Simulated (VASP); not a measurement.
Set up this calculation in VASP 6.6.1, as the native input.

```
Task                   : single point
Functional             : PBE
Dispersion             : D3(BJ)
Potentials or basis    : VASP PAW PBE potentials, release 64 (Ge_d, O, S)
Cutoff                 : 520 eV
k mesh                 : 15 × 15 × 1
Occupations            : gaussian, width 0.02 eV
Spin                   : no spin polarisation
Dipole correction      : yes
Further INCAR settings : ALGO = Normal; EDIFF = 1e-06; NBANDS = 20; NELMDL = -8
```

The structure of GeSO lies in POSCAR:

```
GeSO
1.0
    3.2347085285      0.0000000000      0.0000000000
   -1.6173542643      2.7464115290      0.0000000000
    0.0000000000      0.0000000000     32.0000000000
Ge O S
1 1 1
Direct
    0.0028797676      0.0057595351      0.5052374515
    0.3295783850      0.6591567701      0.5340930019
    0.6675418474      0.3350836948      0.4606695465
```

This cell differs from its parent crystal: strain along x +0.020, then relaxed in part.

The input as run:

INCAR

```
SYSTEM = GeSO
PREC     = Accurate       ! precision mode
ENCUT    = 520            ! plane-wave cutoff, eV
EDIFF    = 1E-6           ! SCF threshold, eV
ISMEAR   = 0              ! smearing method
SIGMA    = 0.02           ! smearing width, eV
LREAL    = .FALSE.        ! projectors in reciprocal space
LASPH    = .TRUE.         ! aspherical terms in the spheres
NELM     = 120            ! most SCF steps
ALGO     = Normal         ! electronic algorithm
ISIF     = 2              ! what is computed and relaxed
LWAVE    = .FALSE.        ! write WAVECAR
LCHARG   = .FALSE.        ! write CHGCAR
LDIPOL   = .TRUE.       
IDIPOL   = 3            
DIPOL    = 0.5 0.5 0.500
GGA      = PE             ! functional
IVDW     = 12             ! dispersion correction
NBANDS   = 20             ! bands
GGA_COMPAT= .FALSE.      
NELMDL   = -8
```

KPOINTS

```
Automatic mesh
0
G
  15 15 1
  0 0 0
```

Potentials or basis: VASP PAW PBE potentials, release 64 (Ge_d, O, S).

Run with:

```console
$ cat potpaw_PBE.64/Ge_d/POTCAR potpaw_PBE.64/O/POTCAR potpaw_PBE.64/S/POTCAR > POTCAR
$ mpirun -np 1 vasp_std > vasp.out
```

Results of the run:

The largest force is 0.056 eV/Å, the band gap on the k mesh is 0.56 eV and the dispersion energy per atom is -0.171 eV.

Caveat: the cell differs from its parent crystal (strain along x +0.020, then relaxed in part); semilocal functionals underestimate gaps, and a narrow one can read as zero.

Run time: 19 min on 1 thread of Intel Xeon 8259CL (shared host), peak memory 0.64 GiB.
